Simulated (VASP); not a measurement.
# Yb (P6_3/mmc) in VASP: a series of runs

Runs on Yb. Level: PBE. Tasks: single point.

All numbers are computed with VASP 6.6.1; they aren't measurements. Logs are shortened: lines on timing, memory, paths and dates and some standing lists are left out, and cuts for length are marked.

## 1. The cell of the first run

It takes space group P6_3/mmc (No. 194, hexagonal). The conventional cell has a = 2.723 Å, b = 2.723 Å, c = 8.873 Å, α = 90.00°, β = 90.00°, γ = 120.00°. Within 3.6 Å of Yb (site symmetry -3m) lie 12 Yb at 2.72 Å. Yb (site symmetry -6m2) has 12 Yb at 2.72 Å within 3.6 Å.

This isn't the form of Yb at room conditions, which is fcc.

## 2. Single point, PBE (14.25 Å³/atom)

Input file INCAR:

```
SYSTEM = Yb
PREC     = Accurate       ! precision mode
ENCUT    = 690            ! plane-wave cutoff, eV
EDIFF    = 1E-6           ! SCF threshold, eV
ISMEAR   = -1             ! smearing method
SIGMA    = 0.08           ! smearing width, eV
LREAL    = .False.        ! projectors in reciprocal space
LASPH    = .True.         ! aspherical terms in the spheres
NELM     = 300            ! most SCF steps
ALGO     = All            ! electronic algorithm
ISIF     = 2              ! what is computed and relaxed
LWAVE    = .False.        ! write WAVECAR
LCHARG   = .False.        ! write CHGCAR
GGA      = PE             ! functional
NBANDS   = 56             ! bands
GGA_COMPAT= .False.      
LMAXMIX  = 6              ! l up to which the mixer works
ISEARCH  = 1            
KPAR     = 4
```

Input file KPOINTS:

```
regular mesh
0
Gamma
  11 11 3
  0 0 0
```

Input file POSCAR:

```
Yb
1.0
    2.7230696581      0.0000000000      0.0000000000
   -1.3615348290      2.3582475002      0.0000000000
    0.0000000000      0.0000000000      8.8731167603
Yb
4
Direct
    0.0000000000      0.0000000000      0.0000000000
    0.0000000000      0.0000000000      0.5000000000
    0.3333333333      0.6666666667      0.2500000000
    0.6666666667      0.3333333333      0.7500000000
```

Potentials or basis: VASP PAW PBE potentials, release 64 (Yb).

On the command line:

```bash
$ cat potpaw_PBE.64/Yb/POTCAR > POTCAR
$ mpirun -np 4 vasp_std > vasp.out
```

OUTCAR:

```text
SYSTEM = Yb
   PREC = Accurate
   ENCUT = 690
   EDIFF = 1E-6
   ISMEAR = -1
   LREAL = .False.
   LASPH = .True.
   NELM = 300
   ISIF = 2
   GGA = PE

 ion  position               nearest neighbor table
   1  0.000  0.000  0.000-   3 2.72   4 2.72   3 2.72   4 2.72   4 2.72   3 2.72
   2  0.000  0.000  0.500-   3 2.72   4 2.72   3 2.72   4 2.72   4 2.72   3 2.72
   3  0.333  0.667  0.250-   1 2.72   2 2.72   1 2.72   2 2.72   1 2.72   2 2.72
   4  0.667  0.333  0.750-   1 2.72   2 2.72   1 2.72   2 2.72   1 2.72   2 2.72

  LATTYP: Found a hexagonal cell.
 ALAT       =     2.7230696581
 C/A-ratio  =     3.2584978992

  Lattice vectors:

 A1 = (   2.7230696581,   0.0000000000,   0.0000000000)
 A2 = (  -1.3615348290,   2.3582475002,   0.0000000000)
 A3 = (   0.0000000000,   0.0000000000,   8.8731167603)

Analysis of symmetry for initial positions (statically):
=====================================================================
 Subroutine PRICEL returns:
 Original cell was already a primitive cell.

 Routine SETGRP: Setting up the symmetry group for a
 hexagonal supercell.

 Subroutine GETGRP returns: Found 24 space group operations
 (whereof 12 operations were pure point group operations)
 out of a pool of 24 trial point group operations.

The static configuration has the point symmetry D_3d.
 The point group associated with its full space group is D_6h.

Analysis of symmetry for dynamics (positions and initial velocities):
=====================================================================
 Subroutine PRICEL returns:
 Original cell was already a primitive cell.

 Routine SETGRP: Setting up the symmetry group for a
 hexagonal supercell.

 Subroutine GETGRP returns: Found 24 space group operations
 (whereof 12 operations were pure point group operations)
 out of a pool of 24 trial point group operations.

The dynamic configuration has the point symmetry D_3d.
 The point group associated with its full space group is D_6h.

 Subroutine INISYM returns: Found 24 space group operations
 (whereof 12 operations are pure point group operations),
 and found     1 'primitive' translations

----------------------------------------------------------------------------------------

                                     Primitive cell

  volume of cell :      56.9802

  direct lattice vectors                    reciprocal lattice vectors
     2.723069658  0.000000000  0.000000000     0.367232618  0.212021851  0.000000000
    -1.361534829  2.358247500  0.000000000     0.000000000  0.424043702  0.000000000
     0.000000000  0.000000000  8.873116760     0.000000000  0.000000000  0.112699971

  length of vectors
     2.723069658  2.723069658  8.873116760     0.424043702  0.424043702  0.112699971

  position of ions in fractional coordinates (direct lattice)
     0.000000000  0.000000000  0.000000000
     0.000000000  0.000000000  0.500000000
     0.333333333  0.666666667  0.250000000
     0.666666667  0.333333333  0.750000000

  ion indices of the primitive-cell ions
   primitive index   ion index
                 1           1
                 2           2
                 3           3
                 4           4

----------------------------------------------------------------------------------------

 KPOINTS: regular mesh

Automatic generation of k-mesh.
 Grid dimensions read from file:
 generate k-points for:   11   11    3

 Generating k-lattice:

  Cartesian coordinates                     Fractional coordinates (reciprocal lattice)
     0.033384783  0.019274714  0.000000000     0.090909091  0.000000000  0.000000000
     0.000000000  0.038549427  0.000000000     0.000000000  0.090909091  0.000000000
     0.000000000  0.000000000  0.037566657     0.000000000  0.000000000  0.333333333

  Length of vectors
     0.038549427  0.038549427  0.037566657

  Shift w.r.t. Gamma in fractional coordinates (k-lattice)
     0.000000000  0.000000000  0.000000000

 Subroutine IBZKPT returns following result:
 ===========================================

 Found     32 irreducible k-points:

 Following reciprocal coordinates:
            Coordinates               Weight
  0.000000  0.000000  0.000000      1.000000
  0.090909 -0.000000  0.000000      6.000000
  0.181818  0.000000  0.000000      6.000000
  0.272727  0.000000  0.000000      6.000000
  0.363636 -0.000000  0.000000      6.000000
  0.454545  0.000000  0.000000      6.000000
[... 16 lines left out ...]
  0.090909  0.090909  0.333333     12.000000
  0.181818  0.090909  0.333333     24.000000
 [... further k-points ...]
   k-points           NKPTS =     32   k-points in BZ     NKDIM =     32   number of bands    NBANDS=     56
   number of dos      NEDOS =    301   number of ions     NIONS =      4
   total plane-waves  NPLWV =  46080
   dimension x,y,z NGX =    24 NGY =   24 NGZ =   80
   dimension x,y,z NGXF=    48 NGYF=   48 NGZF=  160
   ions per type =               4
   NGX,Y,Z   is equivalent  to a cutoff of  14.65, 14.65, 14.99 a.u.
   NGXF,Y,Z  is equivalent  to a cutoff of  29.30, 29.30, 29.98 a.u.
 SYSTEM =  Yb
   PREC   = accura    normal or accurate (medium, high low for compatibility)
   ISTART =      0    job   : 0-new  1-cont  2-samecut
   ICHARG =      2    charge: 1-file 2-atom 10-const
   ISPIN  =      1    spin polarized calculation?
   LNONCOLLINEAR =      F non collinear calculations
   LSORBIT =      F    spin-orbit coupling
   LASPH  =      T    aspherical Exc in radial PAW
   ENCUT  =  690.0 eV  50.71 Ry    7.12 a.u.   5.83  5.83 19.00*2*pi/ulx,y,z
   NELM   =    300;   NELMIN=  2; NELMDL= -5     # of ELM steps
   EDIFF  = 0.1E-05   stopping-criterion for ELM
   LREAL  =      F    real-space projection
   EDIFFG = 0.1E-04   stopping-criterion for IOM
   NSW    =      0    number of steps for IOM
   IBRION =     -1    ionic relax: 0-MD 1-quasi-New 2-CG
   NFREE  =      0    steps in history (QN), initial steepest desc. (CG)
   ISIF   =      2    stress and relaxation
   ISYM   =      2    0-nonsym 1-usesym 2-fastsym
   POTIM  = 0.5000    time-step for ionic-motion
   TEBEG  =    0.0;   TEEND  =   0.0 temperature during run
   PSTRESS=    0.0 pullay stress
   NELECT =      96.0000    total number of electrons
   NUPDOWN=      -1.0000    fix difference up-down
   EMIN   =  10.00;   EMAX   =-10.00  energy-range for DOS
   EFERMI =   0.00;   METHOD = LEGACY
   ISMEAR =    -1;   SIGMA  =   0.08  broadening in eV -4-tet -1-fermi 0-gaus
   EFERMI_NEDOS =   21; number of points for ismear=-14 and -15
   IALGO  =     58    algorithm
   IMIX   =      4    mixing-type and parameters
     AMIX     =   0.40;   BMIX     =  1.00
     AMIX_MAG =   1.60;   BMIX_MAG =  1.00
  volume/ion in A,a.u.               =      14.25        96.13
  Fermi-wavevector in a.u.,A,eV,Ry     =   1.948007  3.681199 51.630442  3.794730
  Thomas-Fermi vector in A             =   2.976111
   LORBIT       =      0    0 simple, 1 ext, 2 COOP (PROOUT), +10 PAW based schemes
   GGA     = PE    functional components
   LHFCALC =     F    Hartree Fock is set to
   AEXX    =    0.0000 exact exchange contribution
   IVDW    =     0    specifies the selected vdW correction
   LEPSILON=     F    determine dielectric tensor
   LRPA    =     F    only Hartree local field effects (RPA)
 non-spin polarized calculation
  energy-cutoff  :      690.00
  volume of cell :       56.98
 maximum number of plane-waves:      2362
 NGX is ok and might be reduce to    24

 number of electron      96.0000009 magnetization

 Free energy of the ion-electron system (eV)
  ---------------------------------------------------
  ext. energy  EPLUGINS =         0.00000000
  ---------------------------------------------------
  free energy    TOTEN  =        -2.92264026 eV

  energy without entropy =       -2.83003674  energy(sigma->0) =       -2.87633850

 E-fermi :   5.4669     XC(G=0): -14.5837

 val. band max:        5.4448558946   @ k =   0.1818   0.0909   0.0000
 cond. band min:       5.4701866257   @ k =   0.3636   0.1818   0.3333
 fundamental gap:      0.0253307310
 Fermi energy:         5.4668548517

 k-point     1 :       0.0000    0.0000    0.0000
  band No.  band energies     occupation
      1     -46.6851      2.00000
      2     -46.3354      2.00000
      3     -46.3295      2.00000
      4     -45.9562      2.00000
      5     -21.1052      2.00000
      6     -19.0776      2.00000
[... 48 lines left out ...]
     55       9.4790      0.00000
     56       9.9009      0.00000

 k-point     2 :       0.0909   -0.0000    0.0000
  band No.  band energies     occupation
      1     -46.6370      2.00000
      2     -46.2984      2.00000
      3     -46.2925      2.00000
      4     -45.9320      2.00000
      5     -20.9985      2.00000
      6     -19.1045      2.00000
[... 48 lines left out ...]
     55       9.3606      0.00000
     56      10.1475      0.00000

 k-point     3 :       0.1818    0.0000    0.0000
  band No.  band energies     occupation
      1     -46.5034      2.00000
      2     -46.1976      2.00000
      3     -46.1919      2.00000
      4     -45.8690      2.00000
      5     -20.6927      2.00000
      6     -19.2966      2.00000
[... 1172 lines left out ...]
 k-point    23 :       0.0909    0.0909    0.3333
  band No.  band energies     occupation
      1     -46.5043      2.00000
      2     -46.3885      2.00000
      3     -46.0599      2.00000
      4     -45.9348      2.00000
      5     -20.5874      2.00000
      6     -20.0168      2.00000
[... 48 lines left out ...]
     55       9.7886      0.00000
     56      10.2807      0.00000

 k-point    24 :       0.1818    0.0909    0.3333
  band No.  band energies     occupation
      1     -46.3487      2.00000
      2     -46.2484      2.00000
      3     -45.9657      2.00000
      4     -45.8589      2.00000
      5     -20.2987      2.00000
      6     -19.9926      2.00000
[... 48 lines left out ...]
     55       9.7518      0.00000
     56      10.2494      0.00000

 [... further k-points ...]

------------------------ aborting loop because EDIFF is reached ----------------------------------------

  FORCE on cell =-STRESS in cart. coord.  units (eV):
  Direction    XX          YY          ZZ          XY          YZ          ZX
  --------------------------------------------------------------------------------------
  -------------------------------------------------------------------------------------
  Total       32.4252259     32.4252259     32.3936109      0.0000000      0.0000000      0.0000000
  in kB      911.7363354    911.7363354    910.8473811      0.0000000      0.0000000      0.0000000
  external PRESSURE =     911.4400173 kB  Pullay stress =       0.0000000 kB

 VOLUME and BASIS-vectors are now :
 -----------------------------------------------------------------------------
  energy-cutoff  :      690.00
  volume of cell :       56.98
      direct lattice vectors                 reciprocal lattice vectors
     2.723069658  0.000000000  0.000000000     0.367232618  0.212021851  0.000000000
    -1.361534829  2.358247500  0.000000000     0.000000000  0.424043702  0.000000000
     0.000000000  0.000000000  8.873116760     0.000000000  0.000000000  0.112699971

 POSITION                                       TOTAL-FORCE (eV/Angst)
 -----------------------------------------------------------------------------------
      0.00000      0.00000      0.00000        -0.000000      0.000000     -0.000000
      0.00000      0.00000      4.43656        -0.000000      0.000000     -0.000000
     -0.00000      1.57217      2.21828        -0.000000      0.000000      0.000000
      1.36153      0.78608      6.65484         0.000000     -0.000000      0.000000
 -----------------------------------------------------------------------------------
    total drift:                               -0.000000      0.000000     -0.000000

  FREE ENERGIE OF THE ION-ELECTRON SYSTEM (eV)
  ---------------------------------------------------
  free  energy   TOTEN  =        -2.9226402580 eV

  energy  without entropy=       -2.8300365680  energy(sigma->0) =       -2.87633841
```

Run time: 4.7 min. Hardware: 4 MPI ranks of AMD EPYC 7R13 (Zen 3), shared host; peak memory 0.4 GiB.

What came out:

- Free energy: -2.9226 eV
- Pressure: 91.1 GPa
- Band gap on the k mesh: zero (bands 48 and 49 overlap by 1.09 eV)

Stress tensor (GPa, compression positive):
```
91.17  0.00  0.00
 0.00 91.17  0.00
 0.00  0.00 91.08
```

Caveat: the cell stands under pressure; spin-orbit coupling is left out, which moves the levels of the heavy elements. Spin polarisation is off, so any magnetic state and its effect on volume and gap are missing.

## 3. Single point, PBE

Input file INCAR:

```
PREC = Accurate
ENCUT = 690
EDIFF = 1E-6
ISMEAR = -1
SIGMA = 0.08
LREAL = F
LASPH = T
NELM = 300
ALGO = All
ISIF = 2
LWAVE = F
LCHARG = F
GGA = PE
NBANDS = 56
GGA_COMPAT = F
LMAXMIX = 6
ISEARCH = 1
KPAR = 4
```

Input file KPOINTS:

```
Automatic mesh
0
Gamma
  11 11 3
```

POSCAR is that of step 2.

Potentials or basis: VASP PAW PBE potentials, release 64 (Yb).

On the command line:

```bash
$ cat potpaw_PBE.64/Yb/POTCAR > POTCAR
$ mpirun -np 4 vasp_std > vasp.out
```

It took 6.9 min on 4 MPI ranks of Intel Xeon Platinum 8259CL at 2.50GHz (Skylake/Cascade Lake), shared host; peak memory 0.42 GiB.

Results (log left out):

```
Free energy            : -2.9226 eV
Pressure               : 91.1 GPa
Band gap on the k mesh : zero (bands 48 and 49 overlap by 1.09 eV)
```

Stress tensor (GPa, compression positive):
```
91.17  0.00  0.00
 0.00 91.17  0.00
 0.00  0.00 91.08
```

Levels at points of the mesh, in eV from the Fermi level:
| k point | band 46 | band 47 | band 48 | band 49 | band 50 | band 51 |
| --- | --- | --- | --- | --- | --- | --- |
| (0.00, 0.00, 0.00) | -0.63 | -0.62 | -0.61 | 3.00 | 3.03 | 3.09 |

Caveat: the cell stands under pressure; spin-orbit coupling is left out, which moves the levels of the heavy elements. Spin polarisation is off, so any magnetic state and its effect on volume and gap are missing.

The gap in the log of VASP goes by the Fermi energy; the results here count the filled bands.